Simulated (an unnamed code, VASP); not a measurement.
Two plane-wave programs on HfSn3S8

```
Hf Sn S
1.0
     3.68923    0.00000    0.00000
    -1.84461    3.19496    0.00000
     0.00000    0.00000   27.79354
Hf Sn S
1 3 8
Direct
  0.00000 0.00000 0.50000
  0.00000 0.00000 0.00000
  0.00000 0.00000 0.25163
  0.00000 0.00000 0.74837
  0.33333 0.66667 0.05335
  0.33333 0.66667 0.30498
  0.33333 0.66667 0.55143
  0.33333 0.66667 0.80171
  0.66667 0.33333 0.19829
  0.66667 0.33333 0.44857
  0.66667 0.33333 0.69502
  0.66667 0.33333 0.94665
```

Alike in both runs: functional PBE; k mesh 12 × 12 × 1; no spin polarisation.

The unnamed code relaxed the structure, and its values are those at the end. VASP's run is a single point on that final structure, the one shown.

|  | VASP | unnamed code |
| --- | --- | --- |
| version | VASP 6.6.1 | unnamed code |
| potentials or method | VASP PAW PBE potentials, release 64 (Hf_pv, Sn_d, S) | scalar-relativistic, plane waves, PAW |
| plane-wave cutoff (eV) | 520 | 420 |
| occupations | gaussian, width 0.01 eV | fixed |
| valence electrons in the cell | 100 | 116 |

The unnamed code gave:

| Property | Result |
| --- | --- |
| gap on the k mesh at the Fermi level (eV) | 1.21 |
| least direct gap on the mesh (eV) | 1.77 |
| pressure (GPa) | 0.0 |
| rms of the force components (eV/Å) | 0.000 |

Problem. Estimate VASP's values.

Solution. gap on the k mesh at the Fermi level (eV): 1.23; least direct gap on the mesh (eV): 1.77; pressure (GPa): -0.2; rms of the force components (eV/Å): 0.016.

VASP's potentials hold 100 valence electrons a cell and the unnamed code's 116, so a difference there can come from the potentials and not from the codes.

Spin-orbit coupling is off throughout.

Time and hardware:

|  | unnamed code | VASP |
| --- | --- | --- |
| wall time | 135 s | not given |
| run on | 1 thread | 1 core |
| processor | Intel Xeon 6975P-C (Granite Rapids) | Intel Xeon Platinum 8488C (Sapphire Rapids) |
| launch command | `dft run input.yaml --threads 1 --pin off --max-ram 2560MiB --backend cpu --events-out ev --progress --plain --runs-dir out` | `mpirun -np 1 vasp_std > vasp.out` |

Each time is that of a single run on a host shared with other jobs, which can slow it. The unnamed code's time covers its whole relaxation, of 7 steps. The unnamed code was a development build.
